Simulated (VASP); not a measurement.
Crystal: ZrSnO4.

```xyz
6
Lattice="3.3834 0.0000 0.0000 0.0000 3.3834 0.0000 0.0000 0.0000 4.9180" Properties=species:S:1:pos:R:3 pbc="T T T"
Zr    1.6917    1.6917    2.4590
Sn    0.0000    0.0000    0.0000
O     1.6917    0.0000    3.4288
O     0.0000    1.6917    3.9481
O     0.0000    1.6917    1.4891
O     1.6917    0.0000    0.9699
```

| Item | Value |
| --- | --- |
| Program | VASP 6.6.1 |
| Task | relaxation of cell and atoms |
| Functional | PBE |
| Potentials or basis | VASP PAW PBE potentials, release 64 (Zr_sv, Sn_d, O) |
| Cutoff | 600 eV |
| k mesh | 8 × 8 × 6 |
| Occupations | fermi-dirac, width 0.02 eV |
| Spin | no spin polarisation |

At the start: pressure 68.4 GPa; volume 9.38 Å³/atom.

Problem. How do energy, volume and symmetry change on relaxing?

Solution. Over 15 steps the energy falls by 398.9 meV/atom and the volume is 11.82 Å³/atom (+26.0 %); space group P-4m2 (No. 115, to 0.1 Å) before and after.

Step by step:
```csv
step,energy change (eV),largest force (eV/Å),pressure (GPa),volume (Å³)
1,0.0000,0.9791,68.36,56.30
2,1.5654,1.8520,-34.55,95.62
3,-2.2628,0.7852,-3.43,70.31
4,-2.2775,0.7080,-0.69,69.35
5,-2.2785,0.6801,0.31,69.02
6,-2.3211,0.4157,0.27,69.36
7,-2.3444,0.6133,0.49,69.82
8,-2.3775,0.3656,-0.20,70.43
9,-2.3920,0.0573,-0.79,71.19
10,-2.3911,0.0666,1.37,70.52
11,-2.3931,0.0461,0.12,70.90
12,-2.3933,0.0092,-0.05,70.95
13,-2.3933,0.0060,-0.01,70.95
14,-2.3933,0.0057,-0.03,70.95
15,-2.3933,0.0048,0.02,70.93
```

Final structure:
```
CELL_PARAMETERS angstrom
3.61213 0.00000 0.00000
0.00000 3.61213 0.00000
0.00000 0.00000 5.43600
ATOMIC_POSITIONS crystal
Zr 0.50000 0.50000 0.50000
Sn 0.00000 0.00000 0.00000
O 0.50000 0.00000 0.67938
O 0.00000 0.50000 0.81638
O 0.00000 0.50000 0.32062
O 0.50000 0.00000 0.18362
```

Caveat: the volume moved by over 15 % at a fixed basis, so the end points are rough.

The PBE cell relaxation behind this (6 atoms in its input) took 31 min of wall time on one MPI rank of Intel Xeon 8259CL. Launch command: `mpirun -np 1 vasp_std > vasp.out`. The host was shared with other jobs.
